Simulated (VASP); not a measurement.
Here is a VASP 6.6.1 calculation.

The input INCAR:

```
PREC = Accurate
ENCUT = 500
EDIFF = 1E-7
ISMEAR = 0
SIGMA = 0.1
LREAL = F
LASPH = T
NELM = 120
ALGO = Normal
ISIF = 3
LWAVE = F
LCHARG = F
GGA = PE
IBRION = 2
NSW = 90
EDIFFG = -0.04
GGA_COMPAT = F
NELMIN = 4
```

KPOINTS

```
regular mesh
0
Gamma
  3 3 4
```

File POSCAR:

```
ScSb2P3
1.0
    6.0026699600      0.0000000000      0.0000000000
   -3.0013349800      5.1984646700      0.0000000000
    0.0000000000      0.0000000000      4.6107747300
Sc Sb P
1 2 3
Direct
    0.0000000000      0.0000000000      0.0000000000
    0.6666666700      0.3333333300      0.0000000000
    0.3333333300      0.6666666700      0.0000000000
    0.5000000000      0.0000000000      0.5000000000
    0.5000000000      0.5000000000      0.5000000000
    0.0000000000      0.5000000000      0.5000000000
```

Potentials or basis: VASP PAW PBE potentials, release 64 (Sc_sv, Sb, P).

Launch:

```sh
$ cat potpaw_PBE.64/Sc_sv/POTCAR potpaw_PBE.64/Sb/POTCAR potpaw_PBE.64/P/POTCAR > POTCAR
$ mpirun -np 1 vasp_std > vasp.out
```

**Question.** Predict the band gap on the k mesh.

**Answer.** Zero (bands 18 and 19 overlap by 1.41 eV).

**Question.** Predict the space group after relaxing (to 0.1 Å).

**Answer.** P6/mmm (No. 191).

**Question.** Predict the relaxed volume.

**Answer.** 22.06 Å³/atom.

**Question.** Estimate the relaxed cell.

**Answer.** a = 5.726 Å, b = 5.726 Å, c = 4.663 Å, α = 90.00°, β = 90.00°, γ = 120.00°.

The path:
```
step  energy change (eV)  largest force (eV/Å)  pressure (GPa)  volume (Å³)
   1              0.0000                0.0000           -4.23       143.88
   2             -0.1380                0.0000            1.44       131.09
   3             -0.1476                0.0000            0.14       133.51
   4             -0.1701                0.0000            0.14       132.96
   5             -0.1886                0.0000            0.26       132.05
   6             -0.1895                0.0000            0.34       131.76
   7             -0.1897                0.0000           -0.29       132.95
   8             -0.1902                0.0000            0.00       132.39
```

Caveat: the k points lie up to 0.42 Å⁻¹ apart in the final cell, too coarse for converged energies and pressures of a metal; spin-orbit coupling is left out, which moves the levels of the heavy elements.

The PBE cell relaxation behind this (6 atoms in its input) took 2.5 min of wall time on one MPI rank of AMD EPYC 9R45 (Zen 5). The host was shared with other jobs, which can slow a run.
